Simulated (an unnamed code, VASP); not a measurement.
# One calculation of Cd6Te, two programs

```xyz
7
Lattice="5.3034 0.0000 0.0000 -2.6517 4.5929 0.0000 0.0000 0.0000 7.8738" Properties=species:S:1:pos:R:3 pbc="T T T"
Cd    0.9168    1.5880    1.4178
Cd   -1.7349    3.0049    1.4178
Cd    3.4698    0.0000    1.4178
Cd   -0.9168    1.5880    6.4560
Cd    1.8336    0.0000    6.4560
Cd    1.7349    3.0049    6.4560
Te    0.0000    0.0000    3.9369
```

Change from the starting cell: species swapped into the MoCl6 type (P-31m, No. 162).

Alike in both runs: functional PBE; k mesh 6 × 6 × 6; occupations gaussian, width 0.1 eV; no spin polarisation.

The unnamed code relaxed the structure, and its values are those at the end. VASP's run is a single point on that final structure, the one shown.

|  | VASP | unnamed code |
| --- | --- | --- |
| version | VASP 6.6.1 | unnamed code |
| potentials or method | VASP PAW PBE potentials, release 64 (Cd, Te) | scalar-relativistic, plane waves, PAW |
| plane-wave cutoff (eV) | 520 | 420 |
| valence electrons in the cell | 78 | 136 |

|  | VASP | unnamed code | unnamed code less VASP |
| --- | --- | --- | --- |
| gap on the k mesh at the Fermi level (eV) | none | none | - |
| pressure (GPa) | 0.2 | 0.0 | -0.20 |

A gap of «none» marks a metal or a gap that the smearing closes. With one functional, cell and mesh, what is left measures potentials, basis and numerics. VASP's potentials hold 78 valence electrons a cell and the unnamed code's 136, so a difference there can come from the potentials and not from the codes.

Spin-orbit coupling is off throughout.

Cost of the runs:

- unnamed code: 6.8 min of wall time on 1 thread of an Intel Xeon Platinum 8175M (Skylake/Cascade Lake), started by `dft run input.yaml --threads 1 --pin off --max-ram 2560MiB --backend cpu --events-out ev --progress --plain --runs-dir out`.

Each time is that of a single run on a host shared with other jobs, which can slow it. The unnamed code's time covers its whole relaxation, of 12 steps. The unnamed code was a development build. These times show the scale of the cost.
